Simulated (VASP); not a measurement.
Runs of VASP 6.6.1 on Pt. The structure is that of space group Fm-3m (No. 225), or close to it. The cells are those of the table. 

```tsv
task	level	cell	k mesh	cutoff (eV)	gap on the mesh (eV)	pressure (GPa)
single point	r2SCAN	a = 2.786 Å, angles 60.0°, 1 atom	10 × 10 × 10	550	none	0.7
single point	r2SCAN	a = 2.786 Å, angles 60.0°, 1 atom	12 × 12 × 12	550	none	(a)
single point	PBE	a = 2.807 Å, angles 60.0°, 1 atom	10 × 10 × 10	500	none	-0.5
relaxation of cell and atoms	r2SCAN	relaxed from a = 2.807 Å, angles 60.0°, 1 atom	10 × 10 × 10	550	none	0.0
```

Alike in all rows: potentials or basis VASP PAW PBE potentials, release 64 (Pt); no spin polarisation; smearing fermi-dirac 0.02 eV.

Problem. Fill in the values left out.

Solution. (a) 0.9.

Caveats: spin-orbit coupling is left out, which moves the levels of the heavy elements; the PAW data sets were made with another functional, which shifts forces and pressure a little (at least some runs).

A k mesh can miss the band edges, and the runs leave out spin-orbit coupling on Pt.

A gap of «none» marks levels without a gap at the run's occupations.

Wall-clock times: PBE single point, 4.9 s; r2SCAN single point (2 runs), 26 to 57 s each; r2SCAN cell relaxation, 70 s. They ran on one MPI rank of Intel Xeon (Emerald Rapids) or Intel Xeon 8481C. The times give a sense of scale, and aren't a controlled comparison. The hosts were shared with other jobs, which can slow a run.
